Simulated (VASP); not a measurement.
Crystal: InSe2.

```
In Se
1.0
     6.16218    0.00000    0.00000
     0.00000    6.16218    0.00000
     0.00000    0.00000    3.96907
In Se
2 4
Direct
  0.00000 0.00000 0.00000
  0.50000 0.50000 0.50000
  0.30600 0.30600 0.00000
  0.19400 0.80600 0.50000
  0.69400 0.69400 0.00000
  0.80600 0.19400 0.50000
```

```yaml
Program: VASP 6.6.1
Task: relaxation of cell and atoms
Functional: r2SCAN
Potentials_or_basis: VASP PAW PBE potentials, release 64 (In_d, Se)
Cutoff: 600 eV
k_mesh: 4 × 4 × 4
Occupations: gaussian, width 0.1 eV
Spin: no spin polarisation
```

At the start: pressure 7.7 GPa; volume 25.12 Å³/atom.

Question: How do energy, volume and symmetry change on relaxing?

Answer: Over 6 steps the energy falls by 61.9 meV/atom and the volume is 27.89 Å³/atom (+11.0 %); space group P4_2/mnm (No. 136, to 0.1 Å) before and after.

Step by step:
```
step  energy change (eV)  largest force (eV/Å)  pressure (GPa)  volume (Å³)
   1              0.0000                0.4116            7.74       150.72
   2             -0.2296                0.1820           -3.31       178.74
   3             -0.3684                0.0172            0.03       166.95
   4             -0.3683                0.0108            0.14       166.61
   5             -0.3697                0.0029            0.13       166.80
   6             -0.3715                0.0201            0.09       167.32
```

Final structure:
```xyz
6
Lattice="6.3950 0.0000 0.0000 0.0000 6.3950 0.0000 0.0000 0.0000 4.0913" Properties=species:S:1:pos:R:3 pbc="T T T"
In    0.0000    0.0000    0.0000
In    3.1975    3.1975    2.0457
Se    1.9501    1.9501    0.0000
Se    1.2474    5.1476    2.0457
Se    4.4450    4.4450    0.0000
Se    5.1476    1.2474    2.0457
```

Caveat: the k points lie up to 0.38 Å⁻¹ apart in the final cell, too coarse for converged energies and pressures of a metal; the PAW data sets were made with another functional, which shifts forces and pressure a little.

Cost: the r2SCAN cell relaxation behind this (6 atoms in its input) took 18 min of wall time on one MPI rank of Intel Xeon 6975P-C (Granite Rapids). The command was `mpirun -np 1 vasp_std > vasp.out`. The host was shared with other jobs.
